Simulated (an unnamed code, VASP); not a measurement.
# One calculation of Ta4H3, two programs

```
CELL_PARAMETERS angstrom
4.55689 0.00000 0.00000
-2.27845 3.94638 0.00000
0.00000 0.00000 5.30644
ATOMIC_POSITIONS crystal
Ta 0.00000 0.00000 0.24892
Ta 0.00000 0.00000 0.75108
Ta 0.33333 0.66667 0.50000
Ta 0.66667 0.33333 0.50000
H 0.00000 0.50000 0.00000
H 0.50000 0.00000 0.00000
H 0.50000 0.50000 0.00000
```

Change from the starting cell: species swapped into the Zr4Al3 type (P6/mmm, No. 191).

Alike in both runs: functional PBE; k mesh 4 × 4 × 3; occupations gaussian, width 0.2 eV; no spin polarisation.

The unnamed code relaxed the structure, and its values are those at the end. VASP's run is a single point on that final structure, the one shown.

|  | VASP | unnamed code |
| --- | --- | --- |
| version | VASP 6.6.1 | unnamed code |
| potentials or method | VASP PAW PBE potentials, release 64 (Ta_pv, H) | scalar-relativistic, plane waves, PAW |
| plane-wave cutoff (eV) | 500 | 420 |
| valence electrons in the cell | 47 | 55 |

The unnamed code gave:

* gap on the k mesh at the Fermi level (eV): none
* pressure (GPa): 0.1
* rms of the force components (eV/Å): 0.004

Q: What did VASP give for the same quantities?

A: gap on the k mesh at the Fermi level (eV): none; pressure (GPa): 0.1; rms of the force components (eV/Å): 0.006.

A gap of «none» marks a metal or a gap that the smearing closes. VASP's potentials hold 47 valence electrons a cell and the unnamed code's 55, so a difference there can come from the potentials and not from the codes.

The k mesh is coarse, so the values compare programs but aren't converged. Spin-orbit coupling is off throughout.

How long it took:

|  | unnamed code | VASP |
| --- | --- | --- |
| wall time | 15 s | not given |
| run on | 1 thread | 1 core |
| processor | Intel Xeon Platinum 8488C (Sapphire Rapids) | Intel Xeon 8259CL |
| launch command | `dft run input.yaml --threads 1 --pin off --max-ram 2560MiB --backend cpu --events-out ev --progress --plain --runs-dir out` | `mpirun -np 1 vasp_std > vasp.out` |

Each run was timed once on a shared host, so it is rough. The unnamed code's time covers its whole relaxation, of 9 steps. The unnamed code was a development build.
